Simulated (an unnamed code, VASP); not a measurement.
**Two plane-wave programs on Ta**

```
Ta
1.0
    -1.58523    1.58523    1.51918
     1.58523   -1.58523    1.51918
     1.58523    1.58523   -1.51918
Ta
1
Cartesian
  0.0000 0.0000 0.0000
```

Change from the starting cell: strain -0.040 along x and y, -0.080 along z, atoms carried along.

Alike in both runs: task single point; functional PBEsol; k mesh 20 × 20 × 20; occupations gaussian, width 0.15 eV; no spin polarisation.

|  | VASP | unnamed code |
| --- | --- | --- |
| version | VASP 6.6.1 | unnamed code |
| potentials or method | VASP PAW PBE potentials, release 64 (Ta_pv) | scalar-relativistic, plane waves, PAW |
| plane-wave cutoff (eV) | 520 | 420 |
| valence electrons in the cell | 11 | 13 |

VASP gave:

* gap on the k mesh at the Fermi level (eV): none
* pressure (GPa): 40.4
* traceless stress, the component that is largest in VASP (GPa): 4.73

**Question.** Which values does the unnamed code return?

**Answer.** gap on the k mesh at the Fermi level (eV): none; pressure (GPa): 39.8; traceless stress, the component that is largest in VASP (GPa): 4.73.

VASP's potentials were made for PBE, not for PBEsol. A gap of «none» marks a metal or a gap that the smearing closes. Both programs put the cell under a high pressure, so it lies far from rest at this level. The functional is the same, so the differences come from potentials, cutoffs and numerics. VASP's potentials hold 11 valence electrons a cell and the unnamed code's 13, so a difference there can come from the potentials and not from the codes.

Neither program's run includes spin-orbit coupling.

Run times:

- unnamed code: 11 s of wall time on 1 thread of an Intel Xeon at 2.5 GHz (Skylake/Cascade Lake), started by `dft run input.yaml --threads 1 --pin off --max-ram 2560MiB --backend cpu --events-out ev --progress --plain --runs-dir out`.

Each time is that of a single run on a shared host, so it is rough. A time includes anything else that the run computed. The unnamed code was a development build. These times show the scale of the cost.
